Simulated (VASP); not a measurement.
# MoS2 (P6_3/mmc) in VASP: further runs, part 2 of 2

VASP 6.6.1. The steps go on from the part before.

## Step 3: Vibrations by perturbation theory, PBEsol

This run uses another cell than the first one, of 17.92 Å³/atom.

Contents of INCAR:

```
SYSTEM = MoS2
ALGO = Normal
EDIFF = 1E-8
ENCUT = 520
GGA = PS
IBRION = 8
ISIF = 2
ISMEAR = 0
LASPH = .True.
LCHARG = .False.
LREAL = .False.
LWAVE = .False.
NELM = 60
NSW = 1
PREC = Accurate
SIGMA = 0.01
```

Contents of KPOINTS:

```
k-points
0
Gamma
  8 8 2
  0 0 0
```

Contents of POSCAR:

```
MoS2
1.0
    3.1414378934      0.0000000000      0.0000000000
   -1.5707189467      2.7205650201      0.0000000000
    0.0000000000      0.0000000000     12.5806838923
Mo S
2 4
Direct
    0.3333333333      0.6666666667      0.2500000000
    0.6666666667      0.3333333333      0.7500000000
    0.3333333333      0.6666666667      0.6260760800
    0.6666666667      0.3333333333      0.1260760800
    0.3333333333      0.6666666667      0.8739239200
    0.6666666667      0.3333333333      0.3739239200
```

Potentials or basis: VASP PAW PBE potentials, release 64 (Mo_sv, S).

Started as:

```bash
> cat potpaw_PBE.64/Mo_sv/POTCAR potpaw_PBE.64/S/POTCAR > POTCAR
> mpirun -np 1 vasp_std > vasp.out
```

OUTCAR:

```text
SYSTEM = MoS2
   EDIFF = 1E-8
   ENCUT = 520
   GGA = PS
   IBRION = 8
   ISIF = 2
   ISMEAR = 0
   LASPH = .True.
   LREAL = .False.
   NELM = 60
   NSW = 1
   PREC = Accurate

 ion  position               nearest neighbor table
   1  0.333  0.667  0.250-   4 2.39   6 2.39   4 2.39   6 2.39   4 2.39   6 2.39
   2  0.667  0.333  0.750-   3 2.39   5 2.39   3 2.39   5 2.39   3 2.39   5 2.39
   3  0.333  0.667  0.626-   2 2.39   2 2.39   2 2.39
   4  0.667  0.333  0.126-   1 2.39   1 2.39   1 2.39
   5  0.333  0.667  0.874-   2 2.39   2 2.39   2 2.39
   6  0.667  0.333  0.374-   1 2.39   1 2.39   1 2.39

  LATTYP: Found a hexagonal cell.
 ALAT       =     3.1414378934
 C/A-ratio  =     4.0047533388

  Lattice vectors:

 A1 = (   3.1414378934,   0.0000000000,   0.0000000000)
 A2 = (  -1.5707189467,   2.7205650201,   0.0000000000)
[... 945 lines left out ...]
  2X     0.029922    0.000000    0.000000  -20.934421    0.000000    0.000000   10.421565    0.000000    0.000000    0.030684    0.000000   -0.000000   10.421565    0.000000    0.000000    0.030684    0.000000    0.000000
  2Y    -0.000000    0.029922    0.000000    0.000000  -20.934421    0.000000    0.000000   10.421565   -0.000000    0.000000    0.030684   -0.000000    0.000000   10.421565    0.000000    0.000000    0.030684    0.000000
  2Z     0.000000    0.000000    0.126286    0.000000    0.000000  -31.128417    0.000000    0.000000   15.570341    0.000000   -0.000000   -0.069276    0.000000    0.000000   15.570341   -0.000000    0.000000   -0.069276
  3X     0.026176    0.000000    0.000000   10.415884    0.000000    0.000000  -10.031821    0.000000    0.000000   -0.016987    0.000000    0.000000   -0.435141    0.000000    0.000000    0.041889   -0.000000   -0.000000
  3Y     0.000000    0.026176   -0.000000    0.000000   10.415884    0.000000    0.000000  -10.031821    0.000000    0.000000   -0.016987    0.000000    0.000000   -0.435141    0.000000   -0.000000    0.041889   -0.000000
  3Z     0.000000   -0.000000    0.011758    0.000000    0.000000   15.484584   -0.000000    0.000000  -17.537253    0.000000   -0.000000    0.061985    0.000000    0.000000    1.869442    0.000000    0.000000    0.109484
  4X    10.415884    0.000000    0.000000    0.026176   -0.000000    0.000000   -0.016987    0.000000    0.000000  -10.031821    0.000000    0.000000    0.041889    0.000000    0.000000   -0.435141    0.000000    0.000000
  4Y     0.000000   10.415884    0.000000    0.000000    0.026176    0.000000    0.000000   -0.016987    0.000000    0.000000  -10.031821   -0.000000    0.000000    0.041889   -0.000000    0.000000   -0.435141   -0.000000
  4Z    -0.000000    0.000000   15.484584    0.000000    0.000000    0.011758    0.000000    0.000000    0.061985    0.000000   -0.000000  -17.537253    0.000000    0.000000    0.109484   -0.000000   -0.000000    1.869442
  5X     0.026176   -0.000000    0.000000   10.415884    0.000000    0.000000   -0.435141    0.000000    0.000000    0.041889    0.000000    0.000000  -10.031821    0.000000    0.000000   -0.016987    0.000000    0.000000
  5Y     0.000000    0.026176    0.000000    0.000000   10.415884    0.000000    0.000000   -0.435141   -0.000000    0.000000    0.041889   -0.000000    0.000000  -10.031821   -0.000000    0.000000   -0.016987    0.000000
  5Z     0.000000    0.000000    0.011758   -0.000000    0.000000   15.484584   -0.000000   -0.000000    1.869442    0.000000    0.000000    0.109484    0.000000   -0.000000  -17.537253    0.000000    0.000000    0.061985
  6X    10.415884    0.000000    0.000000    0.026176    0.000000    0.000000    0.041889   -0.000000   -0.000000   -0.435141    0.000000    0.000000   -0.016987    0.000000    0.000000  -10.031821    0.000000    0.000000
  6Y     0.000000   10.415884    0.000000    0.000000    0.026176   -0.000000   -0.000000    0.041889   -0.000000    0.000000   -0.435141    0.000000    0.000000   -0.016987    0.000000    0.000000  -10.031821    0.000000
  6Z     0.000000    0.000000   15.484584    0.000000   -0.000000    0.011758    0.000000    0.000000    0.109484    0.000000    0.000000    1.869442    0.000000   -0.000000    0.061985   -0.000000    0.000000  -17.537253

 Eigenvectors and eigenvalues of the dynamical matrix
 ----------------------------------------------------

   1 f  =   14.116125 THz    88.694232 2PiTHz  470.863263 cm-1    58.379578 meV
             X         Y         Z           dx          dy          dz
     -0.000000  1.813710  3.145171    -0.000000   -0.000000   -0.445140
      1.570719  0.906855  9.435513    -0.000000   -0.000000    0.445140
     -0.000000  1.813710  7.876465     0.000000    0.000000   -0.388491
      1.570719  0.906855  1.586123     0.000000    0.000000    0.388491
     -0.000000  1.813710 10.994561     0.000000    0.000000   -0.388491
      1.570719  0.906855  4.704219     0.000000    0.000000    0.388491
[... 145 lines left out ...]
  18 f/i=    0.002754 THz     0.017307 2PiTHz    0.091879 cm-1     0.011391 meV
             X         Y         Z           dx          dy          dz
     -0.000000  1.813710  3.145171    -0.213959    0.503768    0.000000
      1.570719  0.906855  9.435513    -0.213959    0.503768    0.000000
     -0.000000  1.813710  7.876465    -0.123755    0.291383    0.000000
      1.570719  0.906855  1.586123    -0.123755    0.291383    0.000000
     -0.000000  1.813710 10.994561    -0.123755    0.291383    0.000000
      1.570719  0.906855  4.704219    -0.123755    0.291383    0.000000

--------------------------------------------------------------------------------------------------------

 ELASTIC MODULI CONTR FROM IONIC RELAXATION (kBar)
 Direction    XX          YY          ZZ          XY          YZ          ZX
 --------------------------------------------------------------------------------
 XX        -409.7080   -259.8889   -948.6487     -0.0000      0.0000      0.0000
 YY        -259.8889   -409.7080   -948.6487      0.0000     -0.0000      0.0000
 ZZ        -948.6487   -948.6487  -2687.9884     -0.0000     -0.0000      0.0000
 XY          -0.0000      0.0000     -0.0000    -74.9096      0.0000     -0.0000
 YZ           0.0000     -0.0000     -0.0000      0.0000  -1411.8196     -0.0000
 ZX           0.0000      0.0000      0.0000     -0.0000     -0.0000  -1125.2433
 --------------------------------------------------------------------------------
```

OSZICAR:

```text
N       E                     dE             d eps       ncg     rms          rms(c)
DAV:   1     0.451949167312E+03    0.45195E+03   -0.29659E+04  1400   0.159E+03
DAV:   2    -0.235769866958E+02   -0.47553E+03   -0.46511E+03  1574   0.400E+02
[... 121 lines left out ...]
RMM:  11    -0.149657543917E+00    0.94317E-07    0.62337E-07  2309   0.170E-04    0.866E-05
RMM:  12    -0.149657496324E+00    0.47593E-07   -0.30309E-07  2335   0.888E-05    0.476E-05
RMM:  13    -0.149657432315E+00    0.64009E-07   -0.24965E-07  2427   0.654E-05    0.212E-05
RMM:  14    -0.149657475232E+00   -0.42918E-07   -0.31217E-07  2435   0.493E-05    0.116E-05
RMM:  15    -0.149657488873E+00   -0.13641E-07    0.39670E-08  2381   0.402E-05    0.369E-06
RMM:  16    -0.149657490983E+00   -0.21098E-08   -0.95123E-08  2377   0.371E-05    0.237E-06
 Linear response finished
```

Run time: 13 min. Hardware: 1 thread of Intel Xeon 6975P-C (Granite Rapids), shared host; peak memory 0.61 GiB.

Results:

* Highest phonon frequency at Γ, LO-TO splitting left out: 471 cm⁻¹

Phonon frequencies in cm⁻¹ (negative: imaginary):
```
              q point                                                     frequencies
(0.000, 0.000, 0.000)  0 0 0 26 26 35 284 284 286 286 384 384 384 384 405 406 468 471
```

Caveat: the PAW data sets were made with another functional, which shifts forces and pressure a little; this functional lacks dispersion, which binds layers or chains, so the pressure and a relaxed spacing across them are unreliable.

## Step 4: Vibrations by perturbation theory, PBEsol

This run uses another cell than the first one, of 17.92 Å³/atom.

Contents of INCAR:

```
SYSTEM = MoS2
PREC = Accurate ; ENCUT = 520
EDIFF = 1E-8 ; ISMEAR = 0
SIGMA = 0.01 ; LREAL = .False.
LASPH = .True. ; NELM = 60
ALGO = Normal ; ISIF = 2
LWAVE = .False. ; LCHARG = .False.
GGA = PS ; NBANDS = 35
IBRION = 8 ; NSW = 1
LEPSILON = .True.
```

Contents of KPOINTS:

```
regular mesh
0
Gamma
  8 8 2
  0 0 0
```

POSCAR is that of step 3.

Potentials or basis: VASP PAW PBE potentials, release 64 (Mo_sv, S).

Started as:

```bash
> cat potpaw_PBE.64/Mo_sv/POTCAR potpaw_PBE.64/S/POTCAR > POTCAR
> mpirun -np 1 vasp_std > vasp.out
```

OUTCAR:

```text
SYSTEM = MoS2
   PREC = Accurate
   ENCUT = 520
   EDIFF = 1E-8
   ISMEAR = 0
   LREAL = .False.
   LASPH = .True.
   NELM = 60
   ISIF = 2
   GGA = PS
   IBRION = 8
   NSW = 1
   LEPSILON = .True.

 ion  position               nearest neighbor table
   1  0.333  0.667  0.250-   4 2.39   6 2.39   4 2.39   6 2.39   4 2.39   6 2.39
   2  0.667  0.333  0.750-   3 2.39   5 2.39   3 2.39   5 2.39   3 2.39   5 2.39
   3  0.333  0.667  0.626-   2 2.39   2 2.39   2 2.39
   4  0.667  0.333  0.126-   1 2.39   1 2.39   1 2.39
   5  0.333  0.667  0.874-   2 2.39   2 2.39   2 2.39
   6  0.667  0.333  0.374-   1 2.39   1 2.39   1 2.39

  LATTYP: Found a hexagonal cell.
 ALAT       =     3.1414378934
 C/A-ratio  =     4.0047533388

  Lattice vectors:

 A1 = (   3.1414378934,   0.0000000000,   0.0000000000)
 A2 = (  -1.5707189467,   2.7205650201,   0.0000000000)
 A3 = (   0.0000000000,   0.0000000000,  12.5806838923)

[... 1102 lines left out ...]
  3Z    -0.000000    0.000000    0.012781    0.000000    0.000000   15.483345    0.000000    0.000000  -17.536794    0.000000    0.000000    0.062150    0.000000    0.000000    1.867120    0.000000    0.000000    0.111398
  4X    10.415538    0.000000    0.000000    0.026008   -0.000000    0.000000   -0.016628    0.000000    0.000000  -10.030991    0.000000   -0.000000    0.041521    0.000000    0.000000   -0.435447    0.000000   -0.000000
  4Y     0.000000   10.415538    0.000000    0.000000    0.026008    0.000000    0.000000   -0.016628    0.000000    0.000000  -10.030991   -0.000000    0.000000    0.041521    0.000000    0.000000   -0.435447    0.000000
  4Z    -0.000000    0.000000   15.483345    0.000000    0.000000    0.012781    0.000000    0.000000    0.062150    0.000000    0.000000  -17.536794   -0.000000    0.000000    0.111398    0.000000    0.000000    1.867120
  5X     0.026008   -0.000000    0.000000   10.415538    0.000000    0.000000   -0.435447    0.000000   -0.000000    0.041521    0.000000    0.000000  -10.030991    0.000000   -0.000000   -0.016628    0.000000    0.000000
  5Y     0.000000    0.026008    0.000000    0.000000   10.415538    0.000000    0.000000   -0.435447    0.000000    0.000000    0.041521    0.000000    0.000000  -10.030991   -0.000000    0.000000   -0.016628    0.000000
  5Z     0.000000    0.000000    0.012781   -0.000000    0.000000   15.483345    0.000000    0.000000    1.867120   -0.000000    0.000000    0.111398    0.000000    0.000000  -17.536794    0.000000    0.000000    0.062150
  6X    10.415538    0.000000    0.000000    0.026008    0.000000   -0.000000    0.041521    0.000000   -0.000000   -0.435447    0.000000    0.000000   -0.016628    0.000000   -0.000000  -10.030991    0.000000    0.000000
  6Y     0.000000   10.415538   -0.000000    0.000000    0.026008    0.000000    0.000000    0.041521   -0.000000    0.000000   -0.435447   -0.000000    0.000000   -0.016628   -0.000000    0.000000  -10.030991    0.000000
  6Z     0.000000    0.000000   15.483345   -0.000000    0.000000    0.012781    0.000000    0.000000    0.111398    0.000000    0.000000    1.867120    0.000000    0.000000    0.062150    0.000000    0.000000  -17.536794

 Eigenvectors and eigenvalues of the dynamical matrix
 ----------------------------------------------------

   1 f  =   14.117386 THz    88.702154 2PiTHz  470.905320 cm-1    58.384792 meV
             X         Y         Z           dx          dy          dz
     -0.000000  1.813710  3.145171     0.000000    0.000000   -0.445135
      1.570719  0.906855  9.435513     0.000000   -0.000000    0.445135
     -0.000000  1.813710  7.876465    -0.000000    0.000000   -0.388494
      1.570719  0.906855  1.586123    -0.000000   -0.000000    0.388494
     -0.000000  1.813710 10.994561    -0.000000    0.000000   -0.388494
      1.570719  0.906855  4.704219    -0.000000   -0.000000    0.388494
[... 145 lines left out ...]
  18 f/i=    0.003025 THz     0.019006 2PiTHz    0.100899 cm-1     0.012510 meV
             X         Y         Z           dx          dy          dz
     -0.000000  1.813710  3.145171    -0.516114   -0.182140    0.000000
      1.570719  0.906855  9.435513    -0.516114   -0.182140    0.000000
     -0.000000  1.813710  7.876465    -0.298539   -0.105357    0.000000
      1.570719  0.906855  1.586123    -0.298539   -0.105357    0.000000
     -0.000000  1.813710 10.994561    -0.298539   -0.105357    0.000000
      1.570719  0.906855  4.704219    -0.298539   -0.105357    0.000000

--------------------------------------------------------------------------------------------------------

 MACROSCOPIC STATIC DIELECTRIC TENSOR IONIC CONTRIBUTION
 ------------------------------------------------------
           0.192177    -0.000000     0.000000
          -0.000000     0.192177    -0.000000
           0.000000    -0.000000     0.038211
 ------------------------------------------------------

 ELASTIC MODULI CONTR FROM IONIC RELAXATION (kBar)
 Direction    XX          YY          ZZ          XY          YZ          ZX
 --------------------------------------------------------------------------------
 XX        -409.9039   -259.7164   -948.7036      0.0000      0.0000     -0.0000
 YY        -259.7164   -409.9039   -948.7036     -0.0000     -0.0000      0.0000
 ZZ        -948.7036   -948.7036  -2688.2055     -0.0000      0.0000     -0.0000
 XY           0.0000     -0.0000     -0.0000    -75.0937     -0.0000      0.0000
 YZ           0.0000     -0.0000      0.0000     -0.0000  -1412.0618      0.0000
 ZX          -0.0000      0.0000     -0.0000      0.0000      0.0000  -1125.4249
 --------------------------------------------------------------------------------

 PIEZOELECTRIC TENSOR IONIC CONTR  for field in x, y, z        (C/m^2)
          XX          YY          ZZ          XY          YZ          ZX
  --------------------------------------------------------------------------------
  x     0.00000    -0.00000    -0.00000    -0.00000    -0.00000    -0.00000
  y    -0.00000     0.00000     0.00000    -0.00000     0.00000     0.00000
  z    -0.00000     0.00000    -0.00000    -0.00000     0.00000    -0.00000
```

OSZICAR:

```text
N       E                     dE             d eps       ncg     rms          rms(c)
DAV:   1     0.449829925573E+03    0.44983E+03   -0.29249E+04  1512   0.141E+03
DAV:   2    -0.267652110592E+02   -0.47660E+03   -0.46187E+03  1712   0.370E+02
DAV:   3    -0.493461852388E+02   -0.22581E+02   -0.22191E+02  1685   0.750E+01
DAV:   4    -0.497878382409E+02   -0.44165E+00   -0.44011E+00  1679   0.106E+01
[... 311 lines left out ...]
RMM:  54    -0.149657649320E+00   -0.75397E-09    0.78568E-07  1249   0.610E-05    0.476E-07
RMM:  55    -0.149657646122E+00    0.31980E-08    0.71247E-07  1245   0.609E-05    0.568E-07
RMM:  56    -0.149657652115E+00   -0.59937E-08    0.41532E-07  1250   0.608E-05    0.262E-07
RMM:  57    -0.149657646111E+00    0.60043E-08    0.66935E-07  1245   0.609E-05    0.157E-06
RMM:  58    -0.149657650596E+00   -0.44852E-08    0.75937E-08  1251   0.608E-05    0.834E-07
 Linear response finished
```

It took 19 min on 1 thread of Intel Xeon 6975P-C (Granite Rapids), shared host; peak memory 0.69 GiB.

Results:

```
Electronic dielectric tensor (diagonal)                 : 14.78, 14.78, 6.02
Born charges (mean of the diagonal)                     : Mo -0.93; S +0.46 e
Highest phonon frequency at Γ, LO-TO splitting left out : 471 cm⁻¹
```

Phonon frequencies in cm⁻¹ (negative: imaginary):
| q point | frequencies |
| --- | --- |
| (0.000, 0.000, 0.000) | 0 0 0 26 26 35 284 284 286 286 384 384 384 384 405 406 468 471 |

Electronic dielectric tensor:
```
14.78  0.00  0.00
 0.00 14.78  0.00
 0.00  0.00  6.02
```

Born effective charge tensors (e):
atom 1, Mo
```
-1.09  0.00  0.00
 0.00 -1.09  0.00
 0.00  0.00 -0.59
```
atom 2, Mo
```
-1.09  0.00  0.00
 0.00 -1.09  0.00
 0.00  0.00 -0.59
```
atom 3, S
```
0.55 0.00 0.00
0.00 0.55 0.00
0.00 0.00 0.30
```
atom 4, S
```
0.55 0.00 0.00
0.00 0.55 0.00
0.00 0.00 0.30
```
atom 5, S
```
0.55 0.00 0.00
0.00 0.55 0.00
0.00 0.00 0.30
```
atom 6, S
```
0.55 0.00 0.00
0.00 0.55 0.00
0.00 0.00 0.30
```

Caveat: the PAW data sets were made with another functional, which shifts forces and pressure a little; this functional lacks dispersion, which binds layers or chains, so the pressure and a relaxed spacing across them are unreliable.
